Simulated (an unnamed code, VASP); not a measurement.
# CoNiO2: VASP beside the unnamed code

INCAR

```
SYSTEM = CoNiO2
PREC = Accurate
ENCUT = 700
EDIFF = 1E-6
ISMEAR = -1
SIGMA = 0.05
LREAL = .False.
LASPH = .True.
NELM = 200
ALGO = Normal
ISIF = 2
LWAVE = .False.
LCHARG = .False.
ISPIN = 2
MAGMOM = 0.5 1 0 0
LORBIT = 11
NUPDOWN = 1.5
LMAXMIX = 4
GGA = PS
NBANDS = 36
GGA_COMPAT = .False.
```

KPOINTS

```
regular mesh
0
Gamma
  7 7 5
  0 0 0
```

File POSCAR:

```
CoNiO2
1.0
    3.0143330000      0.0000000000      0.0000000000
    0.0000000000      3.0143330000      0.0000000000
    0.0000000000      0.0000000000      4.2222850000
Ni Co O
1 1 2
Direct
    0.0000000000      0.0000000000      0.0000000000
    0.5000000000      0.5000000000      0.5000000000
    0.0000000000      0.0000000000      0.5000000000
    0.5000000000      0.5000000000      0.0000000000
```

File input.yaml:

```yaml
crystal:
  lattice:
    - [3.014333, 0.0, 0.0]
    - [0.0, 3.014333, 0.0]
    - [0.0, 0.0, 4.222285]
  atoms:
    - { symbol: Ni, position: [0.0, 0.0, 0.0], spin: 0.5 }
    - { symbol: Co, position: [0.5, 0.5, 0.5], spin: 1.0 }
    - { symbol: O, position: [0.0, 0.0, 0.5] }
    - { symbol: O, position: [0.5, 0.5, 0.0] }
hamiltonian:
  xc: pbesol
  pseudopotentials: { kind: paw }
magnetization:
  spin_polarized: true
  initial_magnetization: 1.5
  spin_locking: { lock_magnetization: hard }
kpoints:
  mp_grid: { grid: [7, 7, 5] }
scf:
  occupations: { method: fermi_dirac, width: 0.05 }
  lower_state_search: "off"
output:
  forces: true
  stress: true
  eigenvalues: true
```

Alike in both runs: task single point; functional PBEsol; k mesh 7 × 7 × 5; occupations fermi-dirac, width 0.05 eV; collinear spin; fixed moment 1.5 μB.

|  | VASP | unnamed code |
| --- | --- | --- |
| version | VASP 6.6.1 | unnamed code |
| potentials or method | VASP PAW PBE potentials, release 64 (Ni_sv_GW, Co_sv, O) | unnamed-code PAW |
| plane-wave cutoff (eV) | 700 | 420 |
| valence electrons in the cell | 47 | 47 |

The unnamed code gave:

```
pressure (GPa)                                                : -13.9
traceless stress, the component that is largest in VASP (GPa) : 1.54
net moment per atom (μB)                                      : 0.38
size of the moment on the site where the two differ most (μB) : 2.31
```

**Question.** What did VASP give for the same quantities?

**Answer.** Pressure (GPa): -23.0; traceless stress, the component that is largest in VASP (GPa): 0.46; net moment per atom (μB): 0.37; size of the moment on the site where the two differ most (μB): 0.13.

VASP's potentials were made for PBE, not for PBEsol. Site moments also hang on the region over which each program counts them.

Run times:

- unnamed code: 4 s of wall time on 2 threads of an AMD EPYC 7R43 (Zen 3), started by `dft run input.yaml --threads 2 --pin off --max-ram 5632MiB --backend cpu --events-out ev --progress --plain --runs-dir out`.

Each run was timed once on a host shared with other jobs, which can slow it. A time includes anything else that the run computed. The unnamed code was a development build. These times show the scale of the cost.
